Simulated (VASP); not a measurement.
Wanted: the native input for a VASP 6.6.1 run.

```yaml
Task: single point
Functional: PBEsol
Potentials_or_basis: VASP PAW PBE potentials, release 64 (Zr_sv, S)
Cutoff: 520 eV
k_mesh: 20 × 20 × 20
Occupations: gaussian, width 0.15 eV
Spin: no spin polarisation
Dipole_correction: no
Further_INCAR_settings: ALGO = Normal; EDIFF = 1e-06; NBANDS = 16
```

The structure of ZrS lies in POSCAR:

```
ZrS
1.0
    0.0000000000      2.5830753500      2.5830753500
    2.5830753500      0.0000000000      2.5830753500
    2.5830753500      2.5830753500      0.0000000000
Zr S
1 1
Direct
    0.0410619137     -0.0410619137      0.0000000000
    0.5000000000      0.5000000000      0.5000000000
```

This cell differs from its parent crystal: all Zr atoms moved -0.150 Å, as atom 1 along Cartesian [1 -1 0].

One way to write it, as run:

INCAR

```
  PREC = Accurate
  ENCUT = 520
  EDIFF = 1E-6
  ISMEAR = 0
  SIGMA = 0.15
  LREAL = F
  LASPH = T
  NELM = 100
  ALGO = Normal
  ISIF = 2
  LWAVE = F
  LCHARG = T
  GGA = PS
  LELF = T
  LVHAR = T
  NBANDS = 16
```

KPOINTS

```
Automatic mesh
0
Gamma
  20 20 20
```

Potentials or basis: VASP PAW PBE potentials, release 64 (Zr_sv, S).

Launch:

```console
$ cat potpaw_PBE.64/Zr_sv/POTCAR potpaw_PBE.64/S/POTCAR > POTCAR
$ mpirun -np 1 vasp_std > vasp.out
```

It gave:

| Quantity | Value |
| --- | --- |
| Pressure | 1.8 GPa |
| Largest force | 0.969 eV/Å |
| Band gap on the k mesh | zero (bands 9 and 10 overlap by 2.84 eV) |

Caveat: the cell differs from its parent crystal (all Zr atoms moved -0.150 Å, as atom 1 along Cartesian [1 -1 0]); the PAW data sets were made with another functional, which shifts forces and pressure a little.

Run time: 6.3 min on 1 thread of Intel(R) Xeon(R) Platinum 8488C (Sapphire Rapids), with other jobs on the host, peak memory 0.68 GiB.
